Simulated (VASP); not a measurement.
**MgF2: single point with PBE**

Crystal: MgF2.

```
Mg F
1.0
    -3.39489    3.39489    1.42294
     3.39489   -3.39489    1.42294
     3.39489    3.39489   -1.42294
Mg F
2 4
Direct
  0.75000 0.25000 0.50000
  0.00000 0.00000 0.00000
  0.37500 0.62500 0.75000
  0.87500 0.62500 0.25000
  0.37500 0.12500 0.75000
  0.37500 0.62500 0.25000
```

```json
{"Program": "VASP 6.6.1", "Task": "single point", "Functional": "PBE", "Potentials or basis": "VASP PAW PBE potentials, release 64 (Mg, F)", "Cutoff": "600 eV", "k mesh": "3 × 3 × 3", "Occupations": "gaussian, width 0.15 eV", "Spin": "no spin polarisation", "Dipole correction": "no", "Further INCAR settings": "ALGO = Normal; EDIFF = 1e-06; NBANDS = 25"}
```

The pressure is -0.4 GPa and the band gap on the k mesh is 5.31 eV, direct.

Stress tensor (GPa, compression positive):
```
-0.24  0.00  0.00
 0.00 -0.24  0.00
 0.00  0.00 -0.79
```

Levels at points of the mesh, in eV from the valence-band top:
```
           k point  band 14  band 15  band 16  band 17  band 18  band 19
(0.00, 0.00, 0.00)    -0.45    -0.45     0.00     5.31    10.73    10.73
```

It took 23 s on 1 thread of Intel(R) Xeon(R) Platinum 8375C CPU @ 2.90GHz (Ice Lake) (shared host), peak memory 0.23 GiB.

Caveat: the k points lie up to 0.80 Å⁻¹ apart. PBE gaps usually lie below the measured ones, often by a third to a half.
